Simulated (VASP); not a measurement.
**HgTe: single point with PBE**

Crystal: HgTe.

```
Hg Te
1.0
     4.65544    0.00000    0.00000
    -2.32772    4.03173    0.00000
     0.00000    0.00000   10.42319
Hg Te
3 3
Direct
  0.31614 0.31614 0.00000
  0.00000 0.68386 0.66667
  0.68386 0.00000 0.33333
  0.48557 0.48557 0.50000
  0.00000 0.51443 0.16667
  0.51443 0.00000 0.83333
```

- Program: VASP 6.6.1
- Task: single point
- Functional: PBE
- Potentials or basis: VASP PAW PBE potentials, release 64 (Hg, Te)
- Cutoff: 520 eV
- k mesh: 6 × 6 × 2
- Occupations: gaussian, width 0.02 eV
- Spin: no spin polarisation
- Dipole correction: no
- Further INCAR settings: ALGO = Normal; EDIFF = 1e-06; NBANDS = 36

* Pressure: 1.2 GPa
* Largest force: 0.173 eV/Å
* Band gap on the k mesh: 0.63 eV (least direct gap 0.81 eV)

Forces on the atoms (eV/Å):
```
Hg   0.010  0.017  0.000
Hg   0.010 -0.017  0.000
Hg  -0.020  0.000  0.000
Te  -0.087 -0.150  0.000
Te  -0.087  0.150  0.000
Te   0.173  0.000  0.000
```

Levels at points of the mesh, in eV from the valence-band top:
| k point | band 25 | band 26 | band 27 | band 28 | band 29 | band 30 |
| --- | --- | --- | --- | --- | --- | --- |
| (0.00, 0.00, 0.00) | -0.20 | -0.18 | -0.18 | 0.63 | 2.19 | 2.19 |
| (0.50, 0.00, 0.00) | -1.32 | -1.04 | -0.87 | 0.75 | 1.59 | 1.79 |
| (0.00, 0.00, 0.50) | -0.27 | -0.27 | 0.00 | 1.46 | 1.46 | 2.15 |
| (0.50, 0.00, 0.50) | -1.90 | -1.05 | -0.78 | 1.02 | 1.60 | 2.40 |

Run time: 2.8 min on 1 thread of Intel Xeon 8259CL (shared host), peak memory 0.35 GiB.

Caveat: spin-orbit coupling is left out, which moves the levels of the heavy elements. A k mesh can miss the band edges.
